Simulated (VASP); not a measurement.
A run of VASP 6.6.1 is set up as follows.

The input INCAR:

```
PREC     = Accurate       # precision mode
ENCUT    = 600            # plane-wave cutoff, eV
EDIFF    = 1E-6           # SCF threshold, eV
ISMEAR   = 0              # smearing method
SIGMA    = 0.2            # smearing width, eV
LREAL    = False          # projectors in reciprocal space
LASPH    = True           # aspherical terms in the spheres
NELM     = 120            # most SCF steps
ALGO     = Normal         # electronic algorithm
ISIF     = 2              # what is computed and relaxed
LWAVE    = False          # write WAVECAR
LCHARG   = True           # write CHGCAR
GGA      = PE             # functional
LELF     = True           # ELF
LVHAR    = True         
NBANDS   = 24             # bands
GGA_COMPAT= False
```

KPOINTS

```
Automatic mesh
0
Gamma
  4 4 4
```

The input POSCAR:

```
B3N
1.0
    0.0000000000      3.3296472805      3.3296472805
    3.3296472805      0.0000000000      3.3296472805
    3.3296472805      3.3296472805      0.0000000000
B N
6 2
Direct
    0.0000000000      0.0000000000      0.0000000000
    0.2500000000      0.2500000000      0.2500000000
    0.6250000000      0.6250000000      0.6250000000
    0.6250000000      0.6250000000      0.1250000000
    0.6250000000      0.1250000000      0.6250000000
    0.1250000000      0.6250000000      0.6250000000
    0.7500000000      0.7500000000      0.7500000000
    0.5000000000      0.5000000000      0.5000000000
```

Potentials or basis: VASP PAW PBE potentials, release 64 (B, N).

Command:

```console
$ cat potpaw_PBE.64/B/POTCAR potpaw_PBE.64/N/POTCAR > POTCAR
$ mpirun -np 1 vasp_std > vasp.out
```

Q: What does it give for the band gap on the k mesh?

A: Zero (bands 14 and 15 overlap by 1.50 eV).

Q: What does it give for the pressure?

A: 0.3 GPa.

Caveat: the k points lie up to 0.41 Å⁻¹ apart, too coarse for converged energies and pressures of a metal.

Run time: the PBE single point behind this (8 atoms in its input) needed 28 s on one MPI rank of Intel Xeon (Emerald Rapids). The host was shared with other jobs, which can slow a run.
